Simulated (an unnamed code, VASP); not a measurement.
## GaSb: VASP beside the unnamed code

```xyz
2
Lattice="0.0000 3.0590 3.0590 3.0590 0.0000 3.0590 3.0590 3.0590 0.0000" Properties=species:S:1:pos:R:3 pbc="T T T"
Ga    0.0322    0.0237    0.0118
Sb    1.4827    1.5504    1.5019
```

Alike in both runs: task single point; functional PBE; k mesh 4 × 4 × 4; no spin polarisation.

```csv
,VASP,unnamed code
version,VASP 6.6.1,unnamed code
potentials or method,"VASP PAW PBE potentials, release 64 (Ga_d, Sb), cutoff 520 eV","plane waves, PAW"
occupations,"methfessel-paxton of order 1, width 0.02 eV","cold, width 0.02 eV"
valence electrons in the cell,18,28
```

```tsv
	VASP	unnamed code	unnamed code less VASP
pressure (GPa)	3.3	3.3	-0.09
traceless stress, the component that is largest in VASP (GPa)	1.77	1.75	-0.022
rms of the force components (eV/Å)	0.392	0.388	-0.0044
```

Atom by atom the forces differ by 0.004 eV/Å (rms over components). VASP's potentials hold 18 valence electrons a cell and the unnamed code's 28, so a difference there can come from the potentials and not from the codes. The unnamed code's warnings: stress scf threshold loose.

The k mesh is coarse, so the values compare programs but aren't converged. Spin-orbit coupling is off throughout.
